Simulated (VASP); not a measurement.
# BaF2 (Fm-3m) in VASP: further runs

The runs below take BaF2 through single point, with PBE.

All numbers are computed with VASP 6.6.1; they aren't measurements. Logs are shortened: lines on timing, memory, paths and dates and some standing lists are left out, and cuts for length are marked.

### 1 The cell of the first run

Symmetry: Fm-3m, No. 225, cubic system. Conventional cell: a = 5.751 Å, b = 5.751 Å, c = 5.751 Å, α = 90.00°, β = 90.00°, γ = 90.00°. Within 3.3 Å of Ba (site symmetry m-3m) lie 8 F at 2.49 Å. Within 3.3 Å of F (site symmetry -43m) lie 4 Ba at 2.49 Å and 6 F at 2.88 Å.

### 2 Single point, PBE (Ca replaced by Ba, lengths x 1.081, strained)

Input file INCAR:

```
SYSTEM = BaF2
PREC = Accurate ; ENCUT = 1350
EDIFF = 1E-6 ; ISMEAR = 0
SIGMA = 0.1 ; LREAL = .FALSE.
LASPH = .TRUE. ; NELM = 120
ALGO = Normal ; ISIF = 2
LWAVE = .FALSE. ; LCHARG = .TRUE.
GGA = PE ; LELF = .TRUE.
LVHAR = .TRUE. ; NBANDS = 19
GGA_COMPAT = .FALSE.
```

Input file KPOINTS:

```
Automatic mesh
0
G
  6 6 6
  0 0 0
```

Input file POSCAR:

```
BaF2
1.0
    0.0000000000      2.8753043753      2.8753043753
    2.8753043753      0.0000000000      2.8753043753
    2.8753043753      2.8753043753      0.0000000000
Ba F
1 2
Direct
    0.0000000000      0.0000000000      0.0000000000
    0.2500000000      0.2500000000      0.2500000000
    0.7500000000      0.7500000000      0.7500000000
```

Potentials or basis: VASP PAW PBE potentials, release 64 (Ba_sv, F_h).

Started as:

```console
> cat potpaw_PBE.64/Ba_sv/POTCAR potpaw_PBE.64/F_h/POTCAR > POTCAR
> mpirun -np 1 vasp_std > vasp.out
```

OUTCAR:

```text
SYSTEM = BaF2
   PREC = Accurate
   ENCUT = 1350
   EDIFF = 1E-6
   ISMEAR = 0
   LREAL = .FALSE.
   LASPH = .TRUE.
   NELM = 120
   ISIF = 2
   GGA = PE

 ion  position               nearest neighbor table
   1  0.000  0.000  0.000-   3 2.49   3 2.49   2 2.49   2 2.49   3 2.49   2 2.49   3 2.49   2 2.49

   2  0.250  0.250  0.250-   1 2.49   1 2.49   1 2.49   1 2.49
   3  0.750  0.750  0.750-   1 2.49   1 2.49   1 2.49   1 2.49

  LATTYP: Found a face centered cubic cell.
 ALAT       =     5.7506087506

  Lattice vectors:

 A1 = (   0.0000000000,   2.8753043753,   2.8753043753)
 A2 = (   2.8753043753,   0.0000000000,   2.8753043753)
 A3 = (   2.8753043753,   2.8753043753,   0.0000000000)

Analysis of symmetry for initial positions (statically):
=====================================================================
 Subroutine PRICEL returns:
 Original cell was already a primitive cell.

 Routine SETGRP: Setting up the symmetry group for a
 face centered cubic supercell.

 Subroutine GETGRP returns: Found 48 space group operations
 (whereof 48 operations were pure point group operations)
 out of a pool of 48 trial point group operations.

The static configuration has the point symmetry O_h .

Analysis of symmetry for dynamics (positions and initial velocities):
=====================================================================
 Subroutine PRICEL returns:
 Original cell was already a primitive cell.

 Routine SETGRP: Setting up the symmetry group for a
 face centered cubic supercell.

 Subroutine GETGRP returns: Found 48 space group operations
 (whereof 48 operations were pure point group operations)
 out of a pool of 48 trial point group operations.

The dynamic configuration has the point symmetry O_h .

 Subroutine INISYM returns: Found 48 space group operations
 (whereof 48 operations are pure point group operations),
 and found     1 'primitive' translations

----------------------------------------------------------------------------------------

                                     Primitive cell

  volume of cell :      47.5424

  direct lattice vectors                    reciprocal lattice vectors
     0.000000000  2.875304375  2.875304375    -0.173894633  0.173894633  0.173894633
[... 75 lines left out ...]
   LSORBIT =      F    spin-orbit coupling
   LASPH  =      T    aspherical Exc in radial PAW
   ENCUT  = 1350.0 eV  99.22 Ry    9.96 a.u.  12.18 12.18 12.18*2*pi/ulx,y,z
   NELM   =    120;   NELMIN=  2; NELMDL= -5     # of ELM steps
   EDIFF  = 0.1E-05   stopping-criterion for ELM
   LREAL  =      F    real-space projection
   EDIFFG = 0.1E-04   stopping-criterion for IOM
   NSW    =      0    number of steps for IOM
   IBRION =     -1    ionic relax: 0-MD 1-quasi-New 2-CG
   NFREE  =      0    steps in history (QN), initial steepest desc. (CG)
   ISIF   =      2    stress and relaxation
   ISYM   =      2    0-nonsym 1-usesym 2-fastsym
   POTIM  = 0.5000    time-step for ionic-motion
   TEBEG  =    0.0;   TEEND  =   0.0 temperature during run
   PSTRESS=    0.0 pullay stress
   NELECT =      24.0000    total number of electrons
   NUPDOWN=      -1.0000    fix difference up-down
   EMIN   =  10.00;   EMAX   =-10.00  energy-range for DOS
   EFERMI =   0.00;   METHOD = LEGACY
   ISMEAR =     0;   SIGMA  =   0.10  broadening in eV -4-tet -1-fermi 0-gaus
   EFERMI_NEDOS =   21; number of points for ismear=-14 and -15
   IALGO  =     38    algorithm
   IMIX   =      4    mixing-type and parameters
     AMIX     =   0.40;   BMIX     =  1.00
     AMIX_MAG =   1.60;   BMIX_MAG =  1.00
  volume/ion in A,a.u.               =      15.85       106.94
  Fermi-wavevector in a.u.,A,eV,Ry     =   1.303521  2.463298 23.118576  1.699167
  Thomas-Fermi vector in A             =   2.434518
   LORBIT       =      0    0 simple, 1 ext, 2 COOP (PROOUT), +10 PAW based schemes
   GGA     = PE    functional components
   LHFCALC =     F    Hartree Fock is set to
   AEXX    =    0.0000 exact exchange contribution
   IVDW    =     0    specifies the selected vdW correction
   LEPSILON=     F    determine dielectric tensor
   LRPA    =     F    only Hartree local field effects (RPA)
 non-spin polarized calculation
 Gauss-broadening in eV      SIGMA  =   0.10
  energy-cutoff  :     1350.00
  volume of cell :       47.54
 maximum number of plane-waves:      5396
 NGX is ok and might be reduce to    50
   NGX = 25   NGY = 25   NGZ = 25

 number of electron      23.9999998 magnetization

 Free energy of the ion-electron system (eV)
  ---------------------------------------------------
  ext. energy  EPLUGINS =         0.00000000
  ---------------------------------------------------
  free energy    TOTEN  =       -16.17853897 eV

  energy without entropy =      -16.17853897  energy(sigma->0) =      -16.17853897

 E-fermi :  -0.0008     XC(G=0):  -9.7853

 val. band max:       -0.5330772875   @ k =   0.5000   0.3333   0.1667
 cond. band min:       6.9887138057   @ k =   0.5000   0.5000   0.0000
 fundamental gap:      7.5217910933
 Fermi energy:        -0.0007872439

 k-point     1 :       0.0000    0.0000    0.0000
  band No.  band energies     occupation
      1     -23.5837      2.00000
      2     -19.9794      2.00000
      3     -19.2633      2.00000
      4      -7.7574      2.00000
      5      -7.7574      2.00000
      6      -7.7574      2.00000
[... 329 lines left out ...]
      6      -7.6442      2.00000
[... 11 lines left out ...]
     18      16.2305      0.00000
     19      16.4299      0.00000

------------------------ aborting loop because EDIFF is reached ----------------------------------------

  FORCE on cell =-STRESS in cart. coord.  units (eV):
  Direction    XX          YY          ZZ          XY          YZ          ZX
  --------------------------------------------------------------------------------------
  -------------------------------------------------------------------------------------
  Total        7.9793459      7.9793459      7.9793459     -0.0000000     -0.0000000      0.0000000
  in kB      268.9034694    268.9034694    268.9034694     -0.0000000     -0.0000000      0.0000000
  external PRESSURE =     268.9034694 kB  Pullay stress =       0.0000000 kB

 VOLUME and BASIS-vectors are now :
 -----------------------------------------------------------------------------
  energy-cutoff  :     1350.00
  volume of cell :       47.54
      direct lattice vectors                 reciprocal lattice vectors
     0.000000000  2.875304375  2.875304375    -0.173894633  0.173894633  0.173894633
     2.875304375  0.000000000  2.875304375     0.173894633 -0.173894633  0.173894633
     2.875304375  2.875304375  0.000000000     0.173894633  0.173894633 -0.173894633

 POSITION                                       TOTAL-FORCE (eV/Angst)
 -----------------------------------------------------------------------------------
      0.00000      0.00000      0.00000         0.000000      0.000000      0.000000
      1.43765      1.43765      1.43765        -0.000000     -0.000000     -0.000000
      4.31296      4.31296      4.31296         0.000000      0.000000     -0.000000
 -----------------------------------------------------------------------------------
    total drift:                               -0.000000      0.000000     -0.000000

  FREE ENERGIE OF THE ION-ELECTRON SYSTEM (eV)
  ---------------------------------------------------
  free  energy   TOTEN  =       -16.1785389734 eV

  energy  without entropy=      -16.1785389734  energy(sigma->0) =      -16.17853897
```

OSZICAR:

```text
N       E                     dE             d eps       ncg     rms          rms(c)
DAV:   1     0.281504335404E+03    0.28150E+03   -0.22917E+04   608   0.261E+03
DAV:   2     0.772721271692E+01   -0.27378E+03   -0.25828E+03   828   0.389E+02
DAV:   3    -0.174804057539E+02   -0.25208E+02   -0.25034E+02   744   0.123E+02
DAV:   4    -0.179043668942E+02   -0.42396E+00   -0.42281E+00   759   0.168E+01
DAV:   5    -0.179143831210E+02   -0.10016E-01   -0.10013E-01   750   0.218E+00    0.111E+01
DAV:   6    -0.161385891178E+02    0.17758E+01   -0.63269E+00   668   0.238E+01    0.631E+00
DAV:   7    -0.161582219404E+02   -0.19633E-01   -0.52614E-01   678   0.595E+00    0.363E+00
DAV:   8    -0.161761274073E+02   -0.17905E-01   -0.10329E-01   629   0.402E+00    0.607E-01
DAV:   9    -0.161754598587E+02    0.66755E-03   -0.27878E-02   711   0.146E+00    0.142E-01
DAV:  10    -0.161784774565E+02   -0.30176E-02   -0.42382E-03   614   0.604E-01    0.896E-02
DAV:  11    -0.161785282930E+02   -0.50836E-04   -0.64182E-04   713   0.259E-01    0.354E-02
DAV:  12    -0.161785390626E+02   -0.10770E-04   -0.70905E-05   626   0.935E-02    0.125E-02
DAV:  13    -0.161785385291E+02    0.53344E-06   -0.12753E-05   740   0.311E-02    0.379E-03
DAV:  14    -0.161785389734E+02   -0.44428E-06   -0.28486E-06   629   0.183E-02
   1 F= -.16178539E+02 E0= -.16178539E+02  d E =-.432641E-14
```

stdout:

```text
POSCAR found type information on POSCAR BaF
 POSCAR found :  2 types and       3 ions
 scaLAPACK will be used
 LDA part: xc-table for (Slater+PW92), standard interpolation
 POSCAR, INCAR and KPOINTS ok, starting setup
 FFT: planning ... GRIDC
 FFT: planning ... GRID_SOFT
 FFT: planning ... GRID
 WAVECAR not read
 entering main loop
```

Run time: 1.8 min. Hardware: 1 thread of AMD EPYC 7R43 (Zen 3), shared host; peak memory 0.31 GiB.

Results:

| Quantity | Value |
| --- | --- |
| Free energy | -16.1785 eV |
| Pressure | 26.9 GPa |
| Band gap on the k mesh | 7.52 eV (least direct gap 7.61 eV) |

Caveat: the cell differs from its parent crystal (Ca replaced by Ba, lengths x 1.081, strained); the cell stands under pressure; spin-orbit coupling is left out, which moves the levels of the heavy elements. A k mesh can miss the band edges.

(Part 1 of 2 ends here.)
